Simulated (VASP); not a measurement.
# Si4IrPt2 (P6mm) in VASP: single point with PBE

Aim: the single point of Si4IrPt2 with PBE.

Everything below comes from runs of VASP 6.6.1. Logs are shortened: lines on timing, memory, paths and dates and some standing lists are left out, and cuts for length are marked.

**1. The cell of the first run**

It takes space group P6mm (No. 183, hexagonal). Conventional cell: a = 4.508 Å, b = 4.508 Å, c = 6.866 Å, α = 90.00°, β = 90.00°, γ = 120.00°. Within 3.3 Å of Si (site symmetry 3m) lie 1 Pt at 2.47 Å and 9 Si at 2.60 to 2.98 Å. Within 3.0 Å of Si (site symmetry 6mm) lie 1 Ir at 2.28 Å and 7 Si at 2.34 to 2.75 Å. Si (site symmetry 6mm) has 1 Ir at 2.25 Å and 7 Si at 2.34 to 2.98 Å and 6 Pt at 2.79 Å within 3.0 Å. Ir (site symmetry 6mm) has 2 Si at 2.25 to 2.28 Å and 6 Pt at 2.88 Å within 3.0 Å. Within 3.3 Å of Pt (site symmetry 3m) lie 4 Si at 2.47 to 2.79 Å and 3 Pt at 2.60 Å and 3 Ir at 2.88 Å.

The cell was generated, and may not be a known phase.

**2. Single point, PBE**

INCAR

```
SYSTEM = Si4IrPt2
ALGO = Normal ; EDIFF = 1E-6
ENCUT = 500 ; GGA = PE
GGA_COMPAT = .FALSE. ; ISIF = 2
ISMEAR = 0 ; LASPH = .TRUE.
LCHARG = .FALSE. ; LREAL = .FALSE.
LWAVE = .FALSE. ; NBANDS = 32
NELM = 120 ; PREC = Accurate
SIGMA = 0.2
```

KPOINTS

```
k-points
0
G
  5 5 2
  0 0 0
```

POSCAR

```
Si4IrPt2
1.0
    4.5079589890      0.0000000000      0.0000000000
   -2.2539794945      3.9040070037      0.0000000000
    0.0000000000      0.0000000000      6.8660317068
Si Ir Pt
4 1 2
Direct
    0.3333333333      0.6666666667      0.8387617832
    0.6666666667      0.3333333333      0.8387617832
    0.0000000000      0.0000000000      0.9662247714
    0.0000000000      0.0000000000      0.6259902156
    0.0000000000      0.0000000000      0.2988867618
    0.3333333333      0.6666666667      0.4783891324
    0.6666666667      0.3333333333      0.4783891324
```

Potentials or basis: VASP PAW PBE potentials, release 64 (Si, Ir, Pt).

Started as:

```
$ cat potpaw_PBE.64/Si/POTCAR potpaw_PBE.64/Ir/POTCAR potpaw_PBE.64/Pt/POTCAR > POTCAR
$ mpirun -np 1 vasp_std > vasp.out
```

OUTCAR:

```text
SYSTEM = Si4IrPt2
   EDIFF = 1E-6
   ENCUT = 500
   GGA = PE
   ISIF = 2
   ISMEAR = 0
   LASPH = .TRUE.
   LREAL = .FALSE.
   NELM = 120
   PREC = Accurate

 ion  position               nearest neighbor table
   1  0.333  0.667  0.839-   6 2.47   2 2.60   2 2.60   2 2.60   3 2.75   3 2.75   3 2.75   4 2.98
                             4 2.98   4 2.98
   2  0.667  0.333  0.839-   7 2.47   1 2.60   1 2.60   1 2.60   3 2.75   3 2.75   3 2.75   4 2.98
                             4 2.98   4 2.98
   3  0.000  0.000  0.966-   5 2.28   4 2.34   1 2.75   2 2.75   2 2.75   1 2.75   2 2.75   1 2.75

   4  0.000  0.000  0.626-   5 2.25   3 2.34   6 2.79   7 2.79   7 2.79   6 2.79   7 2.79   6 2.79
                             1 2.98   2 2.98   1 2.98   2 2.98   2 2.98   1 2.98
   5  0.000  0.000  0.299-   4 2.25   3 2.28   6 2.88   7 2.88   7 2.88   6 2.88   7 2.88   6 2.88

   6  0.333  0.667  0.478-   1 2.47   7 2.60   7 2.60   7 2.60   4 2.79   4 2.79   4 2.79   5 2.88
                             5 2.88   5 2.88
   7  0.667  0.333  0.478-   2 2.47   6 2.60   6 2.60   6 2.60   4 2.79   4 2.79   4 2.79   5 2.88
                             5 2.88   5 2.88

  LATTYP: Found a hexagonal cell.
 ALAT       =     4.5079589890
 C/A-ratio  =     1.5230909872

  Lattice vectors:

 A1 = (   4.5079589890,   0.0000000000,   0.0000000000)
 A2 = (  -2.2539794945,   3.9040070037,   0.0000000000)
 A3 = (   0.0000000000,   0.0000000000,   6.8660317068)

Analysis of symmetry for initial positions (statically):
=====================================================================
 Subroutine PRICEL returns:
 Original cell was already a primitive cell.

 Routine SETGRP: Setting up the symmetry group for a
 hexagonal supercell.

 Subroutine GETGRP returns: Found 12 space group operations
 (whereof 12 operations were pure point group operations)
 out of a pool of 24 trial point group operations.

The static configuration has the point symmetry C_6v.

Analysis of symmetry for dynamics (positions and initial velocities):
=====================================================================
 Subroutine PRICEL returns:
 Original cell was already a primitive cell.

 Routine SETGRP: Setting up the symmetry group for a
 hexagonal supercell.

 Subroutine GETGRP returns: Found 12 space group operations
 (whereof 12 operations were pure point group operations)
 out of a pool of 24 trial point group operations.

The dynamic configuration has the point symmetry C_6v.

 Subroutine INISYM returns: Found 12 space group operations
 (whereof 12 operations are pure point group operations),
 and found     1 'primitive' translations

----------------------------------------------------------------------------------------

                                     Primitive cell

  volume of cell :     120.8360

  direct lattice vectors                    reciprocal lattice vectors
     4.507958989  0.000000000  0.000000000     0.221829880  0.128073541  0.000000000
    -2.253979494  3.904007004  0.000000000     0.000000000  0.256147081  0.000000000
     0.000000000  0.000000000  6.866031707     0.000000000  0.000000000  0.145644536

  length of vectors
     4.507958989  4.507958989  6.866031707     0.256147081  0.256147081  0.145644536

  position of ions in fractional coordinates (direct lattice)
     0.333333333  0.666666667  0.838761783
     0.666666667  0.333333333  0.838761783
     0.000000000  0.000000000  0.966224771
     0.000000000  0.000000000  0.625990216
     0.000000000  0.000000000  0.298886762
     0.333333333  0.666666667  0.478389132
     0.666666667  0.333333333  0.478389132

  ion indices of the primitive-cell ions
   primitive index   ion index
                 1           1
                 2           2
                 3           3
                 4           4
                 5           5
                 6           6
                 7           7

----------------------------------------------------------------------------------------

 KPOINTS: k-points

Automatic generation of k-mesh.
 Grid dimensions read from file:
 generate k-points for:    5    5    2

 Generating k-lattice:

  Cartesian coordinates                     Fractional coordinates (reciprocal lattice)
     0.044365976  0.025614708  0.000000000     0.200000000  0.000000000  0.000000000
     0.000000000  0.051229416  0.000000000     0.000000000  0.200000000  0.000000000
     0.000000000  0.000000000  0.072822268     0.000000000  0.000000000  0.500000000

  Length of vectors
     0.051229416  0.051229416  0.072822268

  Shift w.r.t. Gamma in fractional coordinates (k-lattice)
     0.000000000  0.000000000  0.000000000

 Subroutine IBZKPT returns following result:
 ===========================================

 Found     10 irreducible k-points:

 Following reciprocal coordinates:
            Coordinates               Weight
  0.000000  0.000000  0.000000      1.000000
  0.200000  0.000000  0.000000      6.000000
  0.400000  0.000000  0.000000      6.000000
  0.200000  0.200000  0.000000      6.000000
  0.400000  0.200000  0.000000      6.000000
  0.000000  0.000000  0.500000      1.000000
  0.200000  0.000000  0.500000      6.000000
  0.400000  0.000000  0.500000      6.000000
  0.200000  0.200000  0.500000      6.000000
  0.400000  0.200000  0.500000      6.000000
   k-points           NKPTS =     10   k-points in BZ     NKDIM =     10   number of bands    NBANDS=     32
   number of dos      NEDOS =    301   number of ions     NIONS =      7
   total plane-waves  NPLWV =  64800
   dimension x,y,z NGX =    36 NGY =   36 NGZ =   50
   dimension x,y,z NGXF=    72 NGYF=   72 NGZF=  100
   ions per type =               4   1   2
   NGX,Y,Z   is equivalent  to a cutoff of  13.28, 13.28, 12.11 a.u.
   NGXF,Y,Z  is equivalent  to a cutoff of  26.55, 26.55, 24.21 a.u.
 SYSTEM =  Si4IrPt2
   PREC   = accura    normal or accurate (medium, high low for compatibility)
   ISTART =      0    job   : 0-new  1-cont  2-samecut
   ICHARG =      2    charge: 1-file 2-atom 10-const
   ISPIN  =      1    spin polarized calculation?
   LNONCOLLINEAR =      F non collinear calculations
   LSORBIT =      F    spin-orbit coupling
   LASPH  =      T    aspherical Exc in radial PAW
   ENCUT  =  500.0 eV  36.75 Ry    6.06 a.u.   8.22  8.22 12.52*2*pi/ulx,y,z
   NELM   =    120;   NELMIN=  2; NELMDL= -5     # of ELM steps
   EDIFF  = 0.1E-05   stopping-criterion for ELM
   LREAL  =      F    real-space projection
   EDIFFG = 0.1E-04   stopping-criterion for IOM
   NSW    =      0    number of steps for IOM
   IBRION =     -1    ionic relax: 0-MD 1-quasi-New 2-CG
   NFREE  =      0    steps in history (QN), initial steepest desc. (CG)
   ISIF   =      2    stress and relaxation
   ISYM   =      2    0-nonsym 1-usesym 2-fastsym
   POTIM  = 0.5000    time-step for ionic-motion
   TEBEG  =    0.0;   TEEND  =   0.0 temperature during run
   PSTRESS=    0.0 pullay stress
   NELECT =      45.0000    total number of electrons
   NUPDOWN=      -1.0000    fix difference up-down
   EMIN   =  10.00;   EMAX   =-10.00  energy-range for DOS
   EFERMI =   0.00;   METHOD = LEGACY
   ISMEAR =     0;   SIGMA  =   0.20  broadening in eV -4-tet -1-fermi 0-gaus
   EFERMI_NEDOS =   21; number of points for ismear=-14 and -15
   IALGO  =     38    algorithm
   IMIX   =      4    mixing-type and parameters
     AMIX     =   0.40;   BMIX     =  1.00
     AMIX_MAG =   1.60;   BMIX_MAG =  1.00
  volume/ion in A,a.u.               =      17.26       116.49
  Fermi-wavevector in a.u.,A,eV,Ry     =   1.177824  2.225764 18.874930  1.387268
  Thomas-Fermi vector in A             =   2.314163
   LORBIT       =      0    0 simple, 1 ext, 2 COOP (PROOUT), +10 PAW based schemes
   GGA     = PE    functional components
   LHFCALC =     F    Hartree Fock is set to
   AEXX    =    0.0000 exact exchange contribution
   IVDW    =     0    specifies the selected vdW correction
   LEPSILON=     F    determine dielectric tensor
   LRPA    =     F    only Hartree local field effects (RPA)
 non-spin polarized calculation
 Gauss-broadening in eV      SIGMA  =   0.20
  energy-cutoff  :      500.00
  volume of cell :      120.84
 maximum number of plane-waves:      3098
 NGX is ok and might be reduce to    36

 number of electron      45.0000001 magnetization

 Free energy of the ion-electron system (eV)
  ---------------------------------------------------
  ext. energy  EPLUGINS =         0.00000000
  ---------------------------------------------------
  free energy    TOTEN  =       -40.87422335 eV

  energy without entropy =      -40.79425879  energy(sigma->0) =      -40.83424107

 E-fermi :   7.9206     XC(G=0): -11.1615

 val. band max:        7.8509390255   @ k =   0.2000   0.0000   0.0000
 cond. band min:       7.9327664796   @ k =   0.2000   0.2000   0.5000
 fundamental gap:      0.0818274540
 Fermi energy:         7.9206336319

 k-point     1 :       0.0000    0.0000    0.0000
  band No.  band energies     occupation
      1      -5.0222      2.00000
      2      -1.4370      2.00000
      3       1.0956      2.00000
      4       2.2087      2.00000
      5       2.2087      2.00000
      6       2.8448      2.00000
[... 24 lines left out ...]
     31      12.8797      0.00000
     32      12.8797      0.00000

 k-point     2 :       0.2000    0.0000    0.0000
  band No.  band energies     occupation
      1      -4.6504      2.00000
      2      -1.0531      2.00000
      3       0.4956      2.00000
      4       1.4855      2.00000
      5       1.8158      2.00000
      6       2.0867      2.00000
[... 24 lines left out ...]
     31      12.4188      0.00000
     32      12.8449      0.00000
[... 243 lines left out ...]
     31      12.6464      0.00000
     32      12.8379      0.00000

 k-point    10 :       0.4000    0.2000    0.5000
  band No.  band energies     occupation
      1      -2.7286      2.00000
      2      -1.9669      2.00000
      3      -0.7603      2.00000
      4      -0.2983      2.00000
      5       1.6585      2.00000
      6       2.2045      2.00000
[... 24 lines left out ...]
     31      12.8950      0.00000
     32      14.0118      0.00000

------------------------ aborting loop because EDIFF is reached ----------------------------------------

  FORCE on cell =-STRESS in cart. coord.  units (eV):
  Direction    XX          YY          ZZ          XY          YZ          ZX
  --------------------------------------------------------------------------------------
  -------------------------------------------------------------------------------------
  Total        0.1873206      0.1873206      0.0635186      0.0000000      0.0000000     -0.0000000
  in kB        2.4837042      2.4837042      0.8421994      0.0000000      0.0000000     -0.0000000
  external PRESSURE =       1.9365360 kB  Pullay stress =       0.0000000 kB

 VOLUME and BASIS-vectors are now :
 -----------------------------------------------------------------------------
  energy-cutoff  :      500.00
  volume of cell :      120.84
      direct lattice vectors                 reciprocal lattice vectors
     4.507958989  0.000000000  0.000000000     0.221829880  0.128073541  0.000000000
    -2.253979494  3.904007004  0.000000000     0.000000000  0.256147081  0.000000000
     0.000000000  0.000000000  6.866031707     0.000000000  0.000000000  0.145644536

 POSITION                                       TOTAL-FORCE (eV/Angst)
 -----------------------------------------------------------------------------------
     -0.00000      2.60267      5.75896        -0.000000      0.000000     -0.025092
      2.25398      1.30134      5.75896         0.000000      0.000000     -0.025092
      0.00000      0.00000      6.63413         0.000000      0.000000     -0.046021
      0.00000      0.00000      4.29807         0.000000      0.000000      0.084588
      0.00000      0.00000      2.05217        -0.000000      0.000000     -0.057641
     -0.00000      2.60267      3.28463         0.000000      0.000000      0.034629
      2.25398      1.30134      3.28463        -0.000000     -0.000000      0.034629
 -----------------------------------------------------------------------------------
    total drift:                               -0.000000     -0.000000     -0.000548

  FREE ENERGIE OF THE ION-ELECTRON SYSTEM (eV)
  ---------------------------------------------------
  free  energy   TOTEN  =       -40.8742233522 eV

  energy  without entropy=      -40.7942587879  energy(sigma->0) =      -40.83424107
```

It took 37 s on 1 thread of Intel Xeon 8481C, shared host; peak memory 0.26 GiB.

Results:

```
Free energy            : -40.8742 eV
Pressure               : 0.2 GPa
Largest force          : 0.085 eV/Å
Band gap on the k mesh : zero (an odd number of electrons rules out a gap without spin polarisation)
```

Forces in eV/Å, atoms in the order of the input:
```
Si   0.000  0.000 -0.025
Si   0.000  0.000 -0.025
Si   0.000  0.000 -0.046
Si   0.000  0.000  0.085
Ir   0.000  0.000 -0.058
Pt   0.000  0.000  0.035
Pt   0.000  0.000  0.035
```

Stress tensor (GPa, compression positive):
```
0.25 0.00 0.00
0.00 0.25 0.00
0.00 0.00 0.08
```

Caveat: the k points lie up to 0.46 Å⁻¹ apart, too coarse for converged energies and pressures of a metal; spin-orbit coupling is left out, which moves the levels of the heavy elements; an odd number of electrons without spin polarisation forces a metal; a magnetic or distorted state may lie lower.

The gap in the log of VASP goes by the Fermi energy; the results here count the filled bands.